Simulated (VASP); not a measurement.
A run of VASP 6.6.1 is set up as follows.

The input INCAR:

```
PREC = Accurate
ENCUT = 520
EDIFF = 1E-6
ISMEAR = -1
SIGMA = 0.02
LREAL = F
LASPH = T
NELM = 80
ALGO = Normal
ISIF = 2
LWAVE = F
LCHARG = T
LDIPOL = T
IDIPOL = 3
DIPOL = 0.5 0.5 0.312
GGA = PE
LELF = T
LVHAR = T
LVACPOTAV = T
NBANDS = 19
```

File KPOINTS:

```
regular mesh
0
Gamma
  12 12 1
```

Contents of POSCAR:

```
CrO2
1.0
    2.6201596038      0.0000000000      0.0000000000
   -1.3100798019      2.2691247789      0.0000000000
    0.0000000000      0.0000000000     28.8147732808
Cr O
1 2
Direct
    0.3333333333      0.6666666667      0.3123397818
    0.6666666667      0.3333333333      0.3524670742
    0.6666666667      0.3333333333      0.2722124894
```

Potentials or basis: VASP PAW PBE potentials, release 64 (Cr_pv, O).

Command:

```console
$ cat potpaw_PBE.64/Cr_pv/POTCAR potpaw_PBE.64/O/POTCAR > POTCAR
$ mpirun -np 1 vasp_std > vasp.out
```

**Question.** What does it give for the largest force?

**Answer.** 0.121 eV/Å.

**Question.** Estimate the band gap on the k mesh.

**Answer.** 0.39 eV (least direct gap 1.60 eV).

Forces in eV/Å, atoms in the order of the input:
```
Cr   0.000  0.000  0.000
O    0.000  0.000  0.121
O    0.000  0.000 -0.121
```

Spin polarisation is off, so any magnetic state and its effect on volume and gap are missing.

Timing: the PBE single point behind this (3 atoms in its input) took 52 s of wall time on one MPI rank of Intel Xeon 6975P-C (Granite Rapids). The host was shared with other jobs.
